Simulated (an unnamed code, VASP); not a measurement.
# MgI2 in VASP and in the unnamed code

```xyz
3
Lattice="4.2059 0.0000 0.0000 -2.1030 3.6424 0.0000 0.0000 0.0000 30.4526" Properties=species:S:1:pos:R:3 pbc="T T T"
Mg    0.0000    0.0000    9.0000
I     0.0000    2.4283    7.3268
I     2.1030    1.2141   10.6732
```

Alike in both runs: functional PBE; k mesh 6 × 6 × 1; no spin polarisation.

The unnamed code relaxed the structure, and its values are those at the end. VASP's run is a single point on that final structure, the one shown.

|  | VASP | unnamed code |
| --- | --- | --- |
| version | VASP 6.6.1 | unnamed code |
| potentials or method | VASP PAW PBE potentials, release 64 (Mg, I) | scalar-relativistic, plane waves, PAW |
| plane-wave cutoff (eV) | 520 | 420 |
| occupations | gaussian, width 0.01 eV | fixed |
| valence electrons in the cell | 16 | 44 |

VASP gave:

| Property | Result |
| --- | --- |
| gap on the k mesh at the Fermi level (eV) | 3.64 |
| least direct gap on the mesh (eV) | 3.98 |
| rms of the force components (eV/Å) | 0.004 |

Task: What did the unnamed code give for the same quantities?

Result: gap on the k mesh at the Fermi level (eV): 3.66; least direct gap on the mesh (eV): 3.99; rms of the force components (eV/Å): 0.000.

VASP's potentials hold 16 valence electrons a cell and the unnamed code's 44, so a difference there can come from the potentials and not from the codes.

Spin-orbit coupling is off throughout.

How long it took:

|  | VASP | unnamed code |
| --- | --- | --- |
| wall time | not given | 20 s |
| run on | 1 core | 1 thread |
| processor | Intel Xeon Platinum 8488C (Sapphire Rapids) | Arm Neoverse V2 |
| launch command | `mpirun -np 1 vasp_std > vasp.out` | `dft run input.yaml --threads 1 --pin off --max-ram 2560MiB --backend cpu --events-out ev --progress --plain --runs-dir out` |

Each run was timed once on a shared host, so it is rough. The unnamed code's time covers its whole relaxation, of 3 steps. The unnamed code was a development build.
